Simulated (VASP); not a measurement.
Input of a VASP 6.6.1 run:

File INCAR:

```
ALGO = Normal
DIPOL = 0.5 0.5 0.289
EDIFF = 1E-6
ENCUT = 400
GGA = RE
GGA_COMPAT = False
IDIPOL = 3
ISIF = 2
ISMEAR = 0
IVDW = 12
LASPH = True
LCHARG = False
LDIPOL = True
LREAL = False
LWAVE = False
NBANDS = 12
NELM = 120
NELMDL = -8
PREC = Accurate
SIGMA = 0.03
```

KPOINTS

```
k-points
0
Gamma
  12 12 1
```

The input POSCAR:

```
As
1.0
    3.5650563968      0.0000000000      0.0000000000
   -1.7825281984      3.0874294056      0.0000000000
    0.0000000000      0.0000000000     26.6000000028
As
2
Direct
    0.3333333333      0.6666666667      0.2630698107
    0.6666666667      0.3333333333      0.3158775577
```

Potentials or basis: VASP PAW PBE potentials, release 64 (As).

The run is started by

```bash
$ cat potpaw_PBE.64/As/POTCAR > POTCAR
$ mpirun -np 1 vasp_std > vasp.out
```

**Question.** Predict the dispersion energy per atom.

**Answer.** -0.433 eV.

**Question.** Predict the largest force.

**Answer.** 0.079 eV/Å.

**Question.** Estimate the band gap on the k mesh.

**Answer.** 1.56 eV (least direct gap 2.11 eV).

Forces in eV/Å, atoms in the order of the input:
```
As   0.000  0.000 -0.079
As   0.000  0.000  0.079
```

Caveat: the PAW data sets were made with another functional, which shifts forces and pressure a little.

Run time: the revPBE+D3(BJ) single point behind this (2 atoms in its input) took 1.7 min of wall time on one MPI rank of Intel Xeon 8259CL. The host was shared with other jobs.
